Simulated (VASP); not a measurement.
# PbSe2 (R-3m) in VASP: single point with r2SCAN

Aim: the single point of PbSe2 with r2SCAN.

Program: VASP 6.6.1. These are calculated values, not measurements. Logs are shortened: lines on timing, memory, paths and dates and some standing lists are left out, and cuts for length are marked.

## (1) The cell of the first run

Symmetry: R-3m, No. 166, trigonal system. Conventional cell: a = 4.030 Å, b = 4.030 Å, c = 17.141 Å, α = 90.00°, β = 90.00°, γ = 120.00°. Within 3.8 Å of Pb (site symmetry -3m) lie 6 Se at 2.86 Å. Within 3.8 Å of Se (site symmetry 3m) lie 3 Pb at 2.86 Å and 3 Se at 3.33 Å.

## (2) Single point, r2SCAN

File POSCAR:

```
PbSe2
1.0
    2.0150468107      1.1633878186      5.7137171184
   -2.0150468107      1.1633878186      5.7137171184
    0.0000000000     -2.3267756372      5.7137171184
Pb Se
1 2
Direct
    0.0000000000      0.0000000000      0.0000000000
    0.2362761246      0.2362761246      0.2362761246
    0.7637238754      0.7637238754      0.7637238754
```

File INCAR.step1:

```
SYSTEM = PbSe2
  PREC = Accurate
  ENCUT = 550
  ISMEAR = -1
  SIGMA = 0.02
  LREAL = .FALSE.
  LASPH = .TRUE.
  NELM = 120
  NBANDS = 20
  GGA = PE
  ALGO = Normal
  EDIFF = 1E-5
  LWAVE = .TRUE.
  LCHARG = .FALSE.
  GGA_COMPAT = .FALSE.
```

File INCAR.step2:

```
SYSTEM = PbSe2
  PREC = Accurate
  ENCUT = 550
  EDIFF = 1E-6
  ISMEAR = -1
  SIGMA = 0.02
  LREAL = .FALSE.
  LASPH = .TRUE.
  NELM = 120
  ALGO = Normal
  ISIF = 2
  LWAVE = .FALSE.
  LCHARG = .TRUE.
  METAGGA = R2SCAN
  LMIXTAU = .TRUE.
  LELF = .TRUE.
  LVHAR = .TRUE.
  NBANDS = 20
  ISTART = 1
  GGA_COMPAT = .FALSE.
```

File KPOINTS:

```
Automatic mesh
0
G
  6 6 6
  0 0 0
```

Potentials or basis: VASP PAW PBE potentials, release 64 (Pb_d, Se).

Started as:

```sh
$ cat potpaw_PBE.64/Pb_d/POTCAR potpaw_PBE.64/Se/POTCAR > POTCAR
$ cp INCAR.step1 INCAR
$ mpirun -np 1 vasp_std > vasp.out
$ cp INCAR.step2 INCAR
$ mpirun -np 1 vasp_std > vasp.out
```

OUTCAR:

```text
SYSTEM = PbSe2
   PREC = Accurate
   ENCUT = 550
   EDIFF = 1E-6
   ISMEAR = -1
   LREAL = .FALSE.
   LASPH = .TRUE.
   NELM = 120
   ISIF = 2
   METAGGA = R2SCAN
   ISTART = 1

 ion  position               nearest neighbor table
   1  0.000  0.000  0.000-   3 2.86   3 2.86   2 2.86   2 2.86   3 2.86   2 2.86
   2  0.236  0.236  0.236-   1 2.86   1 2.86   1 2.86
   3  0.764  0.764  0.764-   1 2.86   1 2.86   1 2.86

  LATTYP: Found a trigonal (rhomboedric) cell.
 ALAT       =     6.1693150491
 COS(alpha) =     0.7866334295

  Lattice vectors:

 A1 = (   2.0150468107,   1.1633878186,   5.7137171184)
 A2 = (  -2.0150468107,   1.1633878186,   5.7137171184)
 A3 = (   0.0000000000,  -2.3267756372,   5.7137171184)

Analysis of symmetry for initial positions (statically):
=====================================================================
 Subroutine PRICEL returns:
 Original cell was already a primitive cell.

 Routine SETGRP: Setting up the symmetry group for a
 trigonal (rhombohedral) supercell.

 Subroutine GETGRP returns: Found 12 space group operations
 (whereof 12 operations were pure point group operations)
 out of a pool of 12 trial point group operations.

The static configuration has the point symmetry D_3d.

Analysis of symmetry for dynamics (positions and initial velocities):
=====================================================================
 Subroutine PRICEL returns:
 Original cell was already a primitive cell.

 Routine SETGRP: Setting up the symmetry group for a
 trigonal (rhombohedral) supercell.

 Subroutine GETGRP returns: Found 12 space group operations
 (whereof 12 operations were pure point group operations)
 out of a pool of 12 trial point group operations.

The dynamic configuration has the point symmetry D_3d.

 Subroutine INISYM returns: Found 12 space group operations
 (whereof 12 operations are pure point group operations),
 and found     1 'primitive' translations

----------------------------------------------------------------------------------------

                                     Primitive cell

  volume of cell :      80.3673

  direct lattice vectors                    reciprocal lattice vectors
     2.015046811  1.163387819  5.713717118     0.248133193  0.143259766  0.058339138
    -2.015046811  1.163387819  5.713717118    -0.248133193  0.143259766  0.058339138
     0.000000000 -2.326775637  5.713717118     0.000000000 -0.286519532  0.058339138

  length of vectors
     6.169315049  6.169315049  6.169315049     0.292398525  0.292398525  0.292398525

  position of ions in fractional coordinates (direct lattice)
     0.000000000  0.000000000  0.000000000
     0.236276125  0.236276125  0.236276125
     0.763723875  0.763723875  0.763723875

  ion indices of the primitive-cell ions
   primitive index   ion index
                 1           1
                 2           2
                 3           3

----------------------------------------------------------------------------------------

 KPOINTS: Automatic mesh

Automatic generation of k-mesh.
 Grid dimensions read from file:
 generate k-points for:    6    6    6

 Generating k-lattice:

  Cartesian coordinates                     Fractional coordinates (reciprocal lattice)
     0.041355532  0.023876628  0.009723190     0.166666667 -0.000000000 -0.000000000
    -0.041355532  0.023876628  0.009723190    -0.000000000  0.166666667 -0.000000000
     0.000000000 -0.047753255  0.009723190    -0.000000000 -0.000000000  0.166666667

  Length of vectors
     0.048733087  0.048733087  0.048733087

  Shift w.r.t. Gamma in fractional coordinates (k-lattice)
     0.000000000  0.000000000  0.000000000

 Subroutine IBZKPT returns following result:
 ===========================================

 Found     32 irreducible k-points:

 Following reciprocal coordinates:
            Coordinates               Weight
  0.000000  0.000000  0.000000      1.000000
  0.166667  0.000000  0.000000      6.000000
  0.333333  0.000000  0.000000      6.000000
  0.500000  0.000000  0.000000      3.000000
  0.166667  0.166667  0.000000      6.000000
  0.333333  0.166667  0.000000     12.000000
[... 16 lines left out ...]
  0.500000  0.500000  0.166667      6.000000
 -0.333333  0.500000  0.166667     12.000000
 [... further k-points ...]
   k-points           NKPTS =     32   k-points in BZ     NKDIM =     32   number of bands    NBANDS=     20
   number of dos      NEDOS =    301   number of ions     NIONS =      3
   total plane-waves  NPLWV = 110592
   dimension x,y,z NGX =    48 NGY =   48 NGZ =   48
   dimension x,y,z NGXF=    96 NGYF=   96 NGZF=   96
   ions per type =               1   2
   NGX,Y,Z   is equivalent  to a cutoff of  12.93, 12.93, 12.93 a.u.
   NGXF,Y,Z  is equivalent  to a cutoff of  25.87, 25.87, 25.87 a.u.
 SYSTEM =  PbSe2
   PREC   = accura    normal or accurate (medium, high low for compatibility)
   ISTART =      1    job   : 0-new  1-cont  2-samecut
   ICHARG =      0    charge: 1-file 2-atom 10-const
   ISPIN  =      1    spin polarized calculation?
   LNONCOLLINEAR =      F non collinear calculations
   LSORBIT =      F    spin-orbit coupling
   LASPH  =      T    aspherical Exc in radial PAW
   ENCUT  =  550.0 eV  40.42 Ry    6.36 a.u.  11.80 11.80 11.80*2*pi/ulx,y,z
   NELM   =    120;   NELMIN=  2; NELMDL=  0     # of ELM steps
   EDIFF  = 0.1E-05   stopping-criterion for ELM
   LREAL  =      F    real-space projection
   EDIFFG = 0.1E-04   stopping-criterion for IOM
   NSW    =      0    number of steps for IOM
   IBRION =     -1    ionic relax: 0-MD 1-quasi-New 2-CG
   NFREE  =      0    steps in history (QN), initial steepest desc. (CG)
   ISIF   =      2    stress and relaxation
   ISYM   =      2    0-nonsym 1-usesym 2-fastsym
   POTIM  = 0.5000    time-step for ionic-motion
   TEBEG  =    0.0;   TEEND  =   0.0 temperature during run
   PSTRESS=    0.0 pullay stress
   NELECT =      26.0000    total number of electrons
   NUPDOWN=      -1.0000    fix difference up-down
   EMIN   =  10.00;   EMAX   =-10.00  energy-range for DOS
   EFERMI =   0.00;   METHOD = LEGACY
   ISMEAR =    -1;   SIGMA  =   0.02  broadening in eV -4-tet -1-fermi 0-gaus
   EFERMI_NEDOS =   21; number of points for ismear=-14 and -15
   IALGO  =     38    algorithm
   IMIX   =      4    mixing-type and parameters
     AMIX     =   0.40;   BMIX     =  1.00
     AMIX_MAG =   1.60;   BMIX_MAG =  1.00
  volume/ion in A,a.u.               =      26.79       180.78
  Fermi-wavevector in a.u.,A,eV,Ry     =   1.123844  2.123757 17.184506  1.263026
  Thomas-Fermi vector in A             =   2.260513
   LORBIT       =      0    0 simple, 1 ext, 2 COOP (PROOUT), +10 PAW based schemes
   METAGGA = R2SCAN    functional components
   LHFCALC =     F    Hartree Fock is set to
   AEXX    =    0.0000 exact exchange contribution
   IVDW    =     0    specifies the selected vdW correction
   LEPSILON=     F    determine dielectric tensor
   LRPA    =     F    only Hartree local field effects (RPA)
 non-spin polarized calculation
  energy-cutoff  :      550.00
  volume of cell :       80.37
 maximum number of plane-waves:      2395
   NGX = 23   NGY = 23   NGZ = 23

 number of electron      26.0000001 magnetization

 Free energy of the ion-electron system (eV)
  ---------------------------------------------------
  ext. energy  EPLUGINS =         0.00000000
  ---------------------------------------------------
  free energy    TOTEN  =       -85.22290231 eV

  energy without entropy =      -85.22179365  energy(sigma->0) =      -85.22234798

 E-fermi :   3.9407     XC(G=0): -10.1007

 val. band max:        3.8925663993   @ k =  -0.1667   0.3333   0.1667
 cond. band min:       4.0203128642   @ k =  -0.3333   0.5000   0.1667
 fundamental gap:      0.1277464650
 Fermi energy:         3.9406843139

 k-point     1 :       0.0000    0.0000    0.0000
  band No.  band energies     occupation
      1     -13.2271      2.00000
      2     -13.2271      2.00000
      3     -13.1704      2.00000
      4     -13.1395      2.00000
      5     -13.1395      2.00000
      6     -10.4081      2.00000
[... 12 lines left out ...]
     19      12.5858      0.00000
     20      12.5858      0.00000

 k-point     2 :       0.1667    0.0000    0.0000
  band No.  band energies     occupation
      1     -13.2671      2.00000
      2     -13.2134      2.00000
      3     -13.1601      2.00000
      4     -13.1478      2.00000
      5     -13.1361      2.00000
      6     -10.1532      2.00000
[... 12 lines left out ...]
     19      13.0471      0.00000
     20      13.1700      0.00000

 k-point     3 :       0.3333    0.0000    0.0000
  band No.  band energies     occupation
      1     -13.3542      2.00000
      2     -13.1982      2.00000
      3     -13.1724      2.00000
      4     -13.1239      2.00000
      5     -13.1165      2.00000
      6      -9.4426      2.00000
[... 12 lines left out ...]
     19      13.2469      0.00000
     20      14.4629      0.00000

 k-point     4 :       0.5000    0.0000    0.0000
  band No.  band energies     occupation
      1     -13.3980      2.00000
      2     -13.1962      2.00000
      3     -13.1799      2.00000
      4     -13.1097      2.00000
      5     -13.1009      2.00000
      6      -8.6135      2.00000
[... 12 lines left out ...]
     19      14.2117      0.00000
     20      14.5749      0.00000

 k-point     5 :       0.1667    0.1667    0.0000
  band No.  band energies     occupation
      1     -13.2670      2.00000
      2     -13.2133      2.00000
      3     -13.1592      2.00000
      4     -13.1484      2.00000
      5     -13.1360      2.00000
      6     -10.1279      2.00000
[... 12 lines left out ...]
     19      12.9656      0.00000
     20      13.3794      0.00000

 k-point     6 :       0.3333    0.1667    0.0000
  band No.  band energies     occupation
      1     -13.3166      2.00000
      2     -13.2169      2.00000
      3     -13.1579      2.00000
      4     -13.1455      2.00000
      5     -13.1185      2.00000
      6      -9.6230      2.00000
[... 12 lines left out ...]
     19      12.6364      0.00000
     20      13.1973      0.00000

 k-point     7 :       0.5000    0.1667    0.0000
  band No.  band energies     occupation
      1     -13.3624      2.00000
      2     -13.2300      2.00000
      3     -13.1645      2.00000
      4     -13.1237      2.00000
      5     -13.1065      2.00000
      6      -8.8046      2.00000
[... 12 lines left out ...]
     19      12.9925      0.00000
     20      14.1220      0.00000
[... 277 lines left out ...]
 k-point    20 :       0.5000    0.3333    0.1667
  band No.  band energies     occupation
      1     -13.3188      2.00000
      2     -13.2166      2.00000
      3     -13.1581      2.00000
      4     -13.1448      2.00000
      5     -13.1182      2.00000
      6      -9.3849      2.00000
[... 12 lines left out ...]
     19      11.9416      0.00000
     20      13.5466      0.00000

 k-point    21 :      -0.3333    0.3333    0.1667
  band No.  band energies     occupation
      1     -13.3629      2.00000
      2     -13.2298      2.00000
      3     -13.1644      2.00000
      4     -13.1235      2.00000
      5     -13.1061      2.00000
      6      -8.6148      2.00000
[... 12 lines left out ...]
     19      13.0947      0.00000
     20      14.4457      0.00000

 k-point    22 :      -0.1667    0.3333    0.1667
  band No.  band energies     occupation
      1     -13.3603      2.00000
      2     -13.2302      2.00000
      3     -13.1642      2.00000
      4     -13.1235      2.00000
      5     -13.1067      2.00000
      6      -8.9783      2.00000
[... 12 lines left out ...]
     19      13.1445      0.00000
     20      13.9171      0.00000

 k-point    23 :       0.5000    0.5000    0.1667
  band No.  band energies     occupation
      1     -13.3548      2.00000
      2     -13.1973      2.00000
      3     -13.1719      2.00000
      4     -13.1229      2.00000
      5     -13.1165      2.00000
      6      -9.1872      2.00000
[... 12 lines left out ...]
     19      12.9444      0.00000
     20      14.1939      0.00000

 k-point    24 :      -0.3333    0.5000    0.1667
  band No.  band energies     occupation
      1     -13.3622      2.00000
      2     -13.2297      2.00000
      3     -13.1643      2.00000
      4     -13.1233      2.00000
      5     -13.1059      2.00000
      6      -8.7468      2.00000
[... 12 lines left out ...]
     19      13.1963      0.00000
     20      14.8229      0.00000

 [... further k-points ...]

------------------------ aborting loop because EDIFF is reached ----------------------------------------

  FORCE on cell =-STRESS in cart. coord.  units (eV):
  Direction    XX          YY          ZZ          XY          YZ          ZX
  --------------------------------------------------------------------------------------
  -------------------------------------------------------------------------------------
  Total        0.5550667      0.5550667      0.4985536      0.0000000      0.0000000      0.0000000
  in kB       11.0656284     11.0656284      9.9390033      0.0000000      0.0000000      0.0000000
  external PRESSURE =      10.6900867 kB  Pullay stress =       0.0000000 kB

 VOLUME and BASIS-vectors are now :
 -----------------------------------------------------------------------------
  energy-cutoff  :      550.00
  volume of cell :       80.37
      direct lattice vectors                 reciprocal lattice vectors
     2.015046811  1.163387819  5.713717118     0.248133193  0.143259766  0.058339138
    -2.015046811  1.163387819  5.713717118    -0.248133193  0.143259766  0.058339138
     0.000000000 -2.326775637  5.713717118     0.000000000 -0.286519532  0.058339138

 POSITION                                       TOTAL-FORCE (eV/Angst)
 -----------------------------------------------------------------------------------
      0.00000      0.00000      0.00000        -0.000000     -0.000000     -0.000000
      0.00000      0.00000      4.05004         0.000000      0.000000      0.002912
      0.00000      0.00000     13.09111         0.000000      0.000000     -0.002912
 -----------------------------------------------------------------------------------
    total drift:                                0.000000      0.000000     -0.000000

  FREE ENERGIE OF THE ION-ELECTRON SYSTEM (eV)
  ---------------------------------------------------
  free  energy   TOTEN  =       -85.2229023058 eV

  energy  without entropy=      -85.2217936497  energy(sigma->0) =      -85.22234798
```

Run time: 5.3 min. Hardware: 1 thread of Intel Xeon (Emerald Rapids), shared host; peak memory 0.38 GiB.

What came out:

- Free energy: -85.2229 eV
- Pressure: 1.1 GPa
- Band gap on the k mesh: zero (bands 13 and 14 overlap by 0.54 eV)

Forces on the atoms (eV/Å):
```
Pb   0.000  0.000  0.000
Se   0.000  0.000  0.003
Se   0.000  0.000 -0.003
```

Caveat: semilocal functionals underestimate gaps, and a narrow one can read as zero; the PAW data sets were made with another functional, which shifts forces and pressure a little; spin-orbit coupling is left out, which moves the levels of the heavy elements.

The gap in the log of VASP goes by the Fermi energy; the results here count the filled bands.